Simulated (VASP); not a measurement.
# Na (P6_3/mmc) in VASP: notebook

Runs on Na. Level: PBE. Tasks: single point.

All numbers are computed with VASP 6.6.1; they aren't measurements. Logs are shortened: lines on timing, memory, paths and dates and some standing lists are left out, and cuts for length are marked.

## Step 1: The cell of the first run

The structure is hexagonal, space group P6_3/mmc (No. 194). Conventional cell: a = 3.767 Å, b = 3.767 Å, c = 6.308 Å, α = 90.00°, β = 90.00°, γ = 120.00°. Na (site symmetry -6m2) has 12 Na at 3.77 to 3.83 Å within 4.9 Å.

This isn't the form of Na at room conditions, which is bcc.

## Step 2: Single point, PBE (strain +0.000 along x and y, +0.025 along z)

Contents of INCAR:

```
SYSTEM = Na
ALGO = Fast ; EDIFF = 1E-7
ENCUT = 520 ; GGA = PE
ISIF = 2 ; ISMEAR = 0
LASPH = .True. ; LCHARG = .True.
LELF = .True. ; LREAL = .False.
LVHAR = .True. ; LWAVE = .False.
NBANDS = 14 ; NELM = 80
PREC = Accurate ; SIGMA = 0.15
```

Contents of KPOINTS:

```
k-points
0
Gamma
  15 15 8
  0 0 0
```

Contents of POSCAR:

```
Na
1.0
    3.7670009976      0.0000000000      0.0000000000
   -1.8835004988      3.2623185600      0.0000000000
    0.0000000000      0.0000000000      6.3078500000
Na
2
Direct
    0.3333333333      0.6666666667      0.2500000000
    0.6666666667      0.3333333333      0.7500000000
```

Potentials or basis: VASP PAW PBE potentials, release 64 (Na_pv).

On the command line:

```bash
> cat potpaw_PBE.64/Na_pv/POTCAR > POTCAR
> mpirun -np 1 vasp_std > vasp.out
```

OUTCAR:

```text
SYSTEM = Na
   EDIFF = 1E-7
   ENCUT = 520
   GGA = PE
   ISIF = 2
   ISMEAR = 0
   LASPH = .True.
   LREAL = .False.
   NELM = 80
   PREC = Accurate

 ion  position               nearest neighbor table
   1  0.333  0.667  0.250-
   2  0.667  0.333  0.750-

  LATTYP: Found a hexagonal cell.
 ALAT       =     3.7670009976
 C/A-ratio  =     1.6745018130

  Lattice vectors:

 A1 = (   3.7670009976,   0.0000000000,   0.0000000000)
 A2 = (  -1.8835004988,   3.2623185600,   0.0000000000)
 A3 = (   0.0000000000,   0.0000000000,   6.3078500000)

Analysis of symmetry for initial positions (statically):
=====================================================================
 Subroutine PRICEL returns:
 Original cell was already a primitive cell.

 Routine SETGRP: Setting up the symmetry group for a
 hexagonal supercell.

 Subroutine GETGRP returns: Found 24 space group operations
 (whereof 12 operations were pure point group operations)
 out of a pool of 24 trial point group operations.

The static configuration has the point symmetry D_3d.
 The point group associated with its full space group is D_6h.

Analysis of symmetry for dynamics (positions and initial velocities):
=====================================================================
 Subroutine PRICEL returns:
 Original cell was already a primitive cell.

 Routine SETGRP: Setting up the symmetry group for a
 hexagonal supercell.

 Subroutine GETGRP returns: Found 24 space group operations
 (whereof 12 operations were pure point group operations)
 out of a pool of 24 trial point group operations.

The dynamic configuration has the point symmetry D_3d.
 The point group associated with its full space group is D_6h.

 Subroutine INISYM returns: Found 24 space group operations
 (whereof 12 operations are pure point group operations),
 and found     1 'primitive' translations

----------------------------------------------------------------------------------------

                                     Primitive cell

  volume of cell :      77.5182

  direct lattice vectors                    reciprocal lattice vectors
     3.767000998  0.000000000  0.000000000     0.265463163  0.153265229  0.000000000
    -1.883500499  3.262318560  0.000000000     0.000000000  0.306530457  0.000000000
     0.000000000  0.000000000  6.307850000     0.000000000  0.000000000  0.158532622

  length of vectors
     3.767000998  3.767000998  6.307850000     0.306530457  0.306530457  0.158532622

  position of ions in fractional coordinates (direct lattice)
     0.333333333  0.666666667  0.250000000
     0.666666667  0.333333333  0.750000000

  ion indices of the primitive-cell ions
   primitive index   ion index
                 1           1
                 2           2

----------------------------------------------------------------------------------------

 KPOINTS: k-points

Automatic generation of k-mesh.
 Grid dimensions read from file:
 generate k-points for:   15   15    8

 Generating k-lattice:

  Cartesian coordinates                     Fractional coordinates (reciprocal lattice)
     0.017697544  0.010217682  0.000000000     0.066666667  0.000000000  0.000000000
     0.000000000  0.020435364  0.000000000     0.000000000  0.066666667  0.000000000
     0.000000000  0.000000000  0.019816578     0.000000000  0.000000000  0.125000000

  Length of vectors
     0.020435364  0.020435364  0.019816578

  Shift w.r.t. Gamma in fractional coordinates (k-lattice)
     0.000000000  0.000000000  0.000000000

 Subroutine IBZKPT returns following result:
 ===========================================

 Found    135 irreducible k-points:

 Following reciprocal coordinates:
            Coordinates               Weight
  0.000000  0.000000  0.000000      1.000000
  0.066667  0.000000  0.000000      6.000000
  0.133333  0.000000  0.000000      6.000000
  0.200000  0.000000  0.000000      6.000000
  0.266667  0.000000  0.000000      6.000000
  0.333333  0.000000  0.000000      6.000000
[... 16 lines left out ...]
  0.333333  0.200000  0.000000     12.000000
  0.400000  0.200000  0.000000      6.000000
 [... further k-points ...]
   k-points           NKPTS =    135   k-points in BZ     NKDIM =    135   number of bands    NBANDS=     14
   number of dos      NEDOS =    301   number of ions     NIONS =      2
   total plane-waves  NPLWV =  37632
   dimension x,y,z NGX =    28 NGY =   28 NGZ =   48
   dimension x,y,z NGXF=    56 NGYF=   56 NGZF=   96
   ions per type =               2
   NGX,Y,Z   is equivalent  to a cutoff of  12.36, 12.36, 12.65 a.u.
   NGXF,Y,Z  is equivalent  to a cutoff of  24.71, 24.71, 25.30 a.u.
 SYSTEM =  Na
   PREC   = accura    normal or accurate (medium, high low for compatibility)
   ISTART =      0    job   : 0-new  1-cont  2-samecut
   ICHARG =      2    charge: 1-file 2-atom 10-const
   ISPIN  =      1    spin polarized calculation?
   LNONCOLLINEAR =      F non collinear calculations
   LSORBIT =      F    spin-orbit coupling
   LASPH  =      T    aspherical Exc in radial PAW
   ENCUT  =  520.0 eV  38.22 Ry    6.18 a.u.   7.00  7.00 11.73*2*pi/ulx,y,z
   NELM   =     80;   NELMIN=  2; NELMDL= -5     # of ELM steps
   EDIFF  = 0.1E-06   stopping-criterion for ELM
   LREAL  =      F    real-space projection
   EDIFFG = 0.1E-05   stopping-criterion for IOM
   NSW    =      0    number of steps for IOM
   IBRION =     -1    ionic relax: 0-MD 1-quasi-New 2-CG
   NFREE  =      0    steps in history (QN), initial steepest desc. (CG)
   ISIF   =      2    stress and relaxation
   ISYM   =      2    0-nonsym 1-usesym 2-fastsym
   POTIM  = 0.5000    time-step for ionic-motion
   TEBEG  =    0.0;   TEEND  =   0.0 temperature during run
   PSTRESS=    0.0 pullay stress
   NELECT =      14.0000    total number of electrons
   NUPDOWN=      -1.0000    fix difference up-down
   EMIN   =  10.00;   EMAX   =-10.00  energy-range for DOS
   EFERMI =   0.00;   METHOD = LEGACY
   ISMEAR =     0;   SIGMA  =   0.15  broadening in eV -4-tet -1-fermi 0-gaus
   EFERMI_NEDOS =   21; number of points for ismear=-14 and -15
   IALGO  =     68    algorithm
   IMIX   =      4    mixing-type and parameters
     AMIX     =   0.40;   BMIX     =  1.00
     AMIX_MAG =   1.60;   BMIX_MAG =  1.00
  volume/ion in A,a.u.               =      38.76       261.56
  Fermi-wavevector in a.u.,A,eV,Ry     =   0.925372  1.748700 11.650850  0.856313
  Thomas-Fermi vector in A             =   2.051219
   LORBIT       =      0    0 simple, 1 ext, 2 COOP (PROOUT), +10 PAW based schemes
   GGA     = PE    functional components
   LHFCALC =     F    Hartree Fock is set to
   AEXX    =    0.0000 exact exchange contribution
   IVDW    =     0    specifies the selected vdW correction
   LEPSILON=     F    determine dielectric tensor
   LRPA    =     F    only Hartree local field effects (RPA)
 non-spin polarized calculation
 RMM-DIIS sequential band-by-band and
 Gauss-broadening in eV      SIGMA  =   0.15
  energy-cutoff  :      520.00
  volume of cell :       77.52
 maximum number of plane-waves:      2112
 NGX is ok and might be reduce to    28

 number of electron      14.0000009 magnetization

 Free energy of the ion-electron system (eV)
  ---------------------------------------------------
  ext. energy  EPLUGINS =         0.00000000
  ---------------------------------------------------
  free energy    TOTEN  =        -2.62272127 eV

  energy without entropy =       -2.61036766  energy(sigma->0) =       -2.61654447

 E-fermi :   0.2169     XC(G=0):  -6.3868

 val. band max:        0.2002114834   @ k =   0.2000   0.2000   0.3750
 cond. band min:       0.2314918144   @ k =   0.4000   0.0000   0.5000
 fundamental gap:      0.0312803310
 Fermi energy:         0.2169007426

 k-point     1 :       0.0000    0.0000    0.0000
  band No.  band energies     occupation
      1     -24.7564      2.00000
      2     -24.7332      2.00000
      3     -24.7332      2.00000
      4     -24.7296      2.00000
      5     -24.7296      2.00000
      6     -24.7287      2.00000
      7      -2.9828      2.00000
      8       0.6505      0.00004
      9       0.9710      0.00000
     10      10.1389      0.00000
     11      10.1389      0.00000
     12      10.3652      0.00000
     13      10.4751      0.00000
     14      10.4751      0.00000

 k-point     2 :       0.0667    0.0000    0.0000
  band No.  band energies     occupation
      1     -24.7560      2.00000
      2     -24.7342      2.00000
      3     -24.7335      2.00000
      4     -24.7307      2.00000
      5     -24.7298      2.00000
      6     -24.7289      2.00000
      7      -2.9179      2.00000
      8       0.7085      0.00000
      9       1.0348      0.00000
     10       8.8448      0.00000
     11       9.5504      0.00000
     12       9.9526      0.00000
     13      10.9051      0.00000
     14      11.1322      0.00000

 k-point     3 :       0.1333    0.0000    0.0000
  band No.  band energies     occupation
      1     -24.7548      2.00000
      2     -24.7372      2.00000
      3     -24.7344      2.00000
      4     -24.7337      2.00000
      5     -24.7303      2.00000
      6     -24.7293      2.00000
      7      -2.7238      2.00000
      8       0.8827      0.00000
      9       1.2246      0.00000
     10       7.3368      0.00000
     11       8.9187      0.00000
     12       9.1851      0.00000
     13      10.5818      0.00000
     14      10.8814      0.00000
[... 324 lines left out ...]
 k-point    23 :       0.3333    0.2000    0.0000
  band No.  band energies     occupation
      1     -24.7545      2.00000
      2     -24.7511      2.00000
      3     -24.7442      2.00000
      4     -24.7428      2.00000
      5     -24.7395      2.00000
      6     -24.7354      2.00000
      7       0.1070      1.69998
      8       1.8991      0.00000
      9       3.4552      0.00000
     10       3.5149      0.00000
     11       4.3960      0.00000
     12       5.2836      0.00000
     13       6.2438      0.00000
     14       7.0647      0.00000

 k-point    24 :       0.4000    0.2000    0.0000
  band No.  band energies     occupation
      1     -24.7552      2.00000
      2     -24.7512      2.00000
      3     -24.7451      2.00000
      4     -24.7418      2.00000
      5     -24.7399      2.00000
      6     -24.7362      2.00000
      7       0.8970      0.00000
      8       1.0196      0.00000
      9       3.4945      0.00000
     10       4.3270      0.00000
     11       4.3519      0.00000
     12       4.6816      0.00000
     13       5.7466      0.00000
     14       7.0046      0.00000

 [... further k-points ...]

------------------------ aborting loop because EDIFF is reached ----------------------------------------

  FORCE on cell =-STRESS in cart. coord.  units (eV):
  Direction    XX          YY          ZZ          XY          YZ          ZX
  --------------------------------------------------------------------------------------
  -------------------------------------------------------------------------------------
  Total       -0.1007184     -0.1007184     -0.2341112      0.0000000     -0.0000000     -0.0000000
  in kB       -2.0816904     -2.0816904     -4.8387071      0.0000000     -0.0000000     -0.0000000
  external PRESSURE =      -3.0006960 kB  Pullay stress =       0.0000000 kB

 VOLUME and BASIS-vectors are now :
 -----------------------------------------------------------------------------
  energy-cutoff  :      520.00
  volume of cell :       77.52
      direct lattice vectors                 reciprocal lattice vectors
     3.767000998  0.000000000  0.000000000     0.265463163  0.153265229  0.000000000
    -1.883500499  3.262318560  0.000000000     0.000000000  0.306530457  0.000000000
     0.000000000  0.000000000  6.307850000     0.000000000  0.000000000  0.158532622

 POSITION                                       TOTAL-FORCE (eV/Angst)
 -----------------------------------------------------------------------------------
     -0.00000      2.17488      1.57696         0.000000     -0.000000     -0.000000
      1.88350      1.08744      4.73089        -0.000000      0.000000      0.000000
 -----------------------------------------------------------------------------------
    total drift:                               -0.000000      0.000000      0.000000

  FREE ENERGIE OF THE ION-ELECTRON SYSTEM (eV)
  ---------------------------------------------------
  free  energy   TOTEN  =        -2.6227212731 eV

  energy  without entropy=       -2.6103676575  energy(sigma->0) =       -2.61654447
```

Run time: 3.3 min. Hardware: 1 thread of Oxide Virtual Turin-like, shared host; peak memory 0.21 GiB.

Results:

```yaml
Free_energy: -2.6227 eV
Pressure: -0.3 GPa
Band_gap_on_the_k_mesh: zero (bands 7 and 8 overlap by 4.29 eV)
```

Levels at points of the mesh, in eV from the Fermi level:
```csv
k point,band 4,band 5,band 6,band 7,band 8,band 9,band 10,band 11
"(0.00, 0.00, 0.00)",-24.95,-24.95,-24.95,-3.20,0.43,0.75,9.92,9.92
"(0.00, 0.00, 0.50)",-24.95,-24.95,-24.95,-2.23,-2.23,5.10,5.10,10.48
```

Caveat: the cell differs from its parent crystal (strain +0.000 along x and y, +0.025 along z).

## Step 3: Single point, PBE (strain +0.000 along x and y, +0.050 along z)

Contents of INCAR:

```
PREC = Accurate
ENCUT = 520
EDIFF = 1E-7
ISMEAR = 0
SIGMA = 0.15
LREAL = False
LASPH = True
NELM = 60
ALGO = Fast
ISIF = 2
LWAVE = False
LCHARG = False
GGA = PE
NBANDS = 14
```

Contents of KPOINTS:

```
regular mesh
0
Gamma
  15 15 8
```

POSCAR, as its differences from that of step 2:

```diff
@@ -4,3 +4,3 @@
    -1.8835004988      3.2623185600      0.0000000000
-    0.0000000000      0.0000000000      6.3078500000
+    0.0000000000      0.0000000000      6.4617000000
 Na
```

Potentials or basis: VASP PAW PBE potentials, release 64 (Na_pv).

On the command line:

```bash
> cat potpaw_PBE.64/Na_pv/POTCAR > POTCAR
> mpirun -np 1 vasp_std > vasp.out
```

OUTCAR:

```text
PREC = Accurate
   ENCUT = 520
   EDIFF = 1E-7
   ISMEAR = 0
   LREAL = False
   LASPH = True
   NELM = 60
   ISIF = 2
   GGA = PE

 ion  position               nearest neighbor table
   1  0.333  0.667  0.250-
   2  0.667  0.333  0.750-

  LATTYP: Found a hexagonal cell.
 ALAT       =     3.7670009976
 C/A-ratio  =     1.7153433206

  Lattice vectors:

 A1 = (   3.7670009976,   0.0000000000,   0.0000000000)
 A2 = (  -1.8835004988,   3.2623185600,   0.0000000000)
 A3 = (   0.0000000000,   0.0000000000,   6.4617000000)

Analysis of symmetry for initial positions (statically):
=====================================================================
 Subroutine PRICEL returns:
 Original cell was already a primitive cell.

 Routine SETGRP: Setting up the symmetry group for a
 hexagonal supercell.

 Subroutine GETGRP returns: Found 24 space group operations
 (whereof 12 operations were pure point group operations)
 out of a pool of 24 trial point group operations.

The static configuration has the point symmetry D_3d.
 The point group associated with its full space group is D_6h.

Analysis of symmetry for dynamics (positions and initial velocities):
=====================================================================
 Subroutine PRICEL returns:
 Original cell was already a primitive cell.

 Routine SETGRP: Setting up the symmetry group for a
 hexagonal supercell.

 Subroutine GETGRP returns: Found 24 space group operations
 (whereof 12 operations were pure point group operations)
 out of a pool of 24 trial point group operations.

The dynamic configuration has the point symmetry D_3d.
 The point group associated with its full space group is D_6h.

 Subroutine INISYM returns: Found 24 space group operations
 (whereof 12 operations are pure point group operations),
 and found     1 'primitive' translations

[... 123 lines left out ...]
   LEPSILON=     F    determine dielectric tensor
   LRPA    =     F    only Hartree local field effects (RPA)
 non-spin polarized calculation
 RMM-DIIS sequential band-by-band and
 Gauss-broadening in eV      SIGMA  =   0.15
  energy-cutoff  :      520.00
  volume of cell :       79.41
 maximum number of plane-waves:      2160
 NGX is ok and might be reduce to    28

 number of electron      13.9999991 magnetization

 Free energy of the ion-electron system (eV)
  ---------------------------------------------------
  ext. energy  EPLUGINS =         0.00000000
  ---------------------------------------------------
  free energy    TOTEN  =        -2.61518429 eV

  energy without entropy =       -2.60265448  energy(sigma->0) =       -2.60891938

 E-fermi :   0.1545     XC(G=0):  -6.3255

 val. band max:        0.1449595967   @ k =   0.3333   0.2000   0.1250
 cond. band min:       0.1720357524   @ k =   0.4000   0.0000   0.5000
 fundamental gap:      0.0270761557
 Fermi energy:         0.1544560585

 k-point     1 :       0.0000    0.0000    0.0000
  band No.  band energies     occupation
      1     -24.8391      2.00000
      2     -24.8198      2.00000
      3     -24.8198      2.00000
      4     -24.8170      2.00000
      5     -24.8169      2.00000
      6     -24.8156      2.00000
      7      -2.9988      2.00000
      8       0.4933      0.00140
      9       0.7444      0.00000
     10      10.0006      0.00000
     11      10.1324      0.00000
     12      10.1324      0.00000
     13      10.4653      0.00000
     14      10.4653      0.00000
[... 377 lines left out ...]
      1     -24.8417      2.00000
      2     -24.8385      2.00000
      3     -24.8316      2.00000
      4     -24.8274      2.00000
      5     -24.8262      2.00000
      6     -24.8215      2.00000
      7       0.8799      0.00000
      8       1.0030      0.00000
      9       3.4617      0.00000
     10       4.1805      0.00000
     11       4.2131      0.00000
     12       4.4536      0.00000
     13       5.5163      0.00000
     14       6.8714      0.00000

 [... further k-points ...]

------------------------ aborting loop because EDIFF is reached ----------------------------------------

  FORCE on cell =-STRESS in cart. coord.  units (eV):
  Direction    XX          YY          ZZ          XY          YZ          ZX
  --------------------------------------------------------------------------------------
  -------------------------------------------------------------------------------------
  Total       -0.1373124     -0.1373124     -0.3836873      0.0000000      0.0000000      0.0000000
  in kB       -2.7704576     -2.7704576     -7.7413928      0.0000000      0.0000000      0.0000000
  external PRESSURE =      -4.4274360 kB  Pullay stress =       0.0000000 kB

 VOLUME and BASIS-vectors are now :
 -----------------------------------------------------------------------------
  energy-cutoff  :      520.00
  volume of cell :       79.41
      direct lattice vectors                 reciprocal lattice vectors
     3.767000998  0.000000000  0.000000000     0.265463163  0.153265229  0.000000000
    -1.883500499  3.262318560  0.000000000     0.000000000  0.306530457  0.000000000
     0.000000000  0.000000000  6.461700000     0.000000000  0.000000000  0.154758036

 POSITION                                       TOTAL-FORCE (eV/Angst)
 -----------------------------------------------------------------------------------
     -0.00000      2.17488      1.61543         0.000000     -0.000000      0.000000
      1.88350      1.08744      4.84628        -0.000000      0.000000      0.000000
 -----------------------------------------------------------------------------------
    total drift:                                0.000000     -0.000000      0.000000

  FREE ENERGIE OF THE ION-ELECTRON SYSTEM (eV)
  ---------------------------------------------------
  free  energy   TOTEN  =        -2.6151842912 eV

  energy  without entropy=       -2.6026544768  energy(sigma->0) =       -2.60891938
```

Wall time 2.6 min (1 thread of Oxide Virtual Turin-like, shared host); peak memory 0.22 GiB.

What came out:

```
Free energy            : -2.6152 eV
Pressure               : -0.4 GPa
Band gap on the k mesh : zero (bands 7 and 8 overlap by 4.30 eV)
```

Stress tensor (GPa, compression positive):
```
-0.28  0.00  0.00
 0.00 -0.28  0.00
 0.00  0.00 -0.77
```

Levels at points of the mesh, in eV from the Fermi level:
```tsv
k point	band 4	band 5	band 6	band 7	band 8	band 9	band 10	band 11
(0.00, 0.00, 0.00)	-24.97	-24.97	-24.97	-3.15	0.34	0.59	9.85	9.98
(0.00, 0.00, 0.50)	-24.97	-24.97	-24.97	-2.23	-2.23	4.77	4.77	10.51
```

Caveat: the cell differs from its parent crystal (strain +0.000 along x and y, +0.050 along z).

[end of part 1 of 2]

The gap in the log of VASP goes by the Fermi energy; the results here count the filled bands.